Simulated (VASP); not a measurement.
A run of VASP 6.6.1 is set up as follows.

INCAR

```
SYSTEM = Rb
PREC = Accurate
ENCUT = 520
EDIFF = 1E-6
ISMEAR = -1
SIGMA = 0.08
LREAL = .FALSE.
LASPH = .TRUE.
NELM = 100
ALGO = Normal
ISIF = 2
LWAVE = .FALSE.
LCHARG = .TRUE.
GGA = PE
LELF = .TRUE.
LVHAR = .TRUE.
NBANDS = 10
```

The input KPOINTS:

```
Automatic mesh
0
G
  10 10 10
  0 0 0
```

File POSCAR:

```
Rb
1.0
    4.6246685459     -0.0693700282      0.0000000000
   -0.0693700282      4.6246685459      0.0000000000
    0.0000000000      0.0000000000      4.6246685459
Rb
1
Direct
    0.0000000000      0.0000000000      0.0000000000
```

Potentials or basis: VASP PAW PBE potentials, release 64 (Rb_sv).

The run is started by

```bash
$ cat potpaw_PBE.64/Rb_sv/POTCAR > POTCAR
$ mpirun -np 1 vasp_std > vasp.out
```

Question: Estimate the pressure.

Answer: 0.0 GPa.

Caveat: the cell differs from its parent crystal (xy shear strain of -3 %).

Run time: the PBE single point behind this took 48 s (wall time) on one MPI rank of Intel Xeon 6975P-C (Granite Rapids). The host was shared with other jobs, which can slow a run.
